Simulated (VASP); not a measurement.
Write the native input for VASP 6.6.1 that does the following.

```
Task                   : relaxation of cell and atoms
Functional             : PBE
Potentials or basis    : VASP PAW PBE potentials, release 64 (Ca_sv, Zr_sv)
Cutoff                 : 500 eV
k mesh                 : 6 × 6 × 6
Occupations            : gaussian, width 0.1 eV
Spin                   : no spin polarisation
Dipole correction      : no
Further INCAR settings : ALGO = Normal; EDIFF = 1e-07; IBRION = 2; EDIFFG = -0.04; NSW = 90; ISIF = 3
```

The structure of CaZr lies in POSCAR:

```
CaZr
1.0
    0.0000000000      2.8413049300      2.8413049300
    2.8413049300      0.0000000000      2.8413049300
    2.8413049300      2.8413049300      0.0000000000
Ca Zr
1 1
Direct
    0.5000000000      0.5000000000      0.5000000000
    0.0000000000      0.0000000000      0.0000000000
```

The cell was generated, and may not be a known phase.

One way to write it, as run:

INCAR

```
SYSTEM = CaZr
  ALGO = Normal
  EDIFF = 1E-7
  EDIFFG = -0.04
  ENCUT = 500
  GGA = PE
  GGA_COMPAT = .FALSE.
  IBRION = 2
  ISIF = 3
  ISMEAR = 0
  LASPH = .TRUE.
  LCHARG = .FALSE.
  LREAL = .FALSE.
  LWAVE = .FALSE.
  NELM = 120
  NELMIN = 4
  NSW = 90
  PREC = Accurate
  SIGMA = 0.1
```

KPOINTS

```
k-points
0
G
  6 6 6
  0 0 0
```

Potentials or basis: VASP PAW PBE potentials, release 64 (Ca_sv, Zr_sv).

Launch:

```bash
$ cat potpaw_PBE.64/Ca_sv/POTCAR potpaw_PBE.64/Zr_sv/POTCAR > POTCAR
$ mpirun -np 1 vasp_std > vasp.out
```

Results of the run:

```yaml
Relaxed_volume: 30.72 Å³/atom
Relaxed_cell: a = 4.429 Å, b = 4.429 Å, c = 4.429 Å, α = 60.00°, β = 60.00°, γ = 60.00°
Space_group_after_relaxing_to_0.1_Å: Fm-3m (No. 225)
Energy_gained_by_relaxing: 255.3 meV/atom
Ionic_steps: 4
Pressure_after_relaxing: 0.0 GPa
Band_gap_on_the_k_mesh: zero (bands 11 and 12 overlap by 0.76 eV)
```

Caveat: the volume moved by over 15 % at a fixed basis, so the end points are rough.

It took 50 s on 1 thread of Intel(R) Xeon(R) Processor (Emerald Rapids), with other jobs on the host, peak memory 0.17 GiB.
